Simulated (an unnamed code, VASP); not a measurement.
**Ba: VASP beside the unnamed code**

```
CELL_PARAMETERS angstrom
6.88321 0.00000 0.00000
-3.44160 5.96103 0.00000
0.00000 0.00000 4.03864
ATOMIC_POSITIONS crystal
Ba 0.33333 0.66667 0.50000
Ba 0.66667 0.33333 0.50000
```

Alike in both runs: task single point; functional PBEsol; k mesh 9 × 9 × 14; occupations gaussian, width 0.15 eV; no spin polarisation.

|  | VASP | unnamed code |
| --- | --- | --- |
| version | VASP 6.6.1 | unnamed code |
| potentials or method | VASP PAW PBE potentials, release 64 (Ba_sv) | scalar-relativistic, plane waves, PAW |
| plane-wave cutoff (eV) | 520 | 420 |
| valence electrons in the cell | 20 | 20 |

The unnamed code gave:

* gap on the k mesh at the Fermi level (eV): none
* pressure (GPa): -0.3
* traceless stress, the component that is largest in VASP (GPa): -0.85

Q: Estimate VASP's values.

A: gap on the k mesh at the Fermi level (eV): none; pressure (GPa): -0.2; traceless stress, the component that is largest in VASP (GPa): -0.85.

VASP's potentials were made for PBE, not for PBEsol. A gap of «none» marks a metal or a gap that the smearing closes.

Spin-orbit coupling is off throughout.
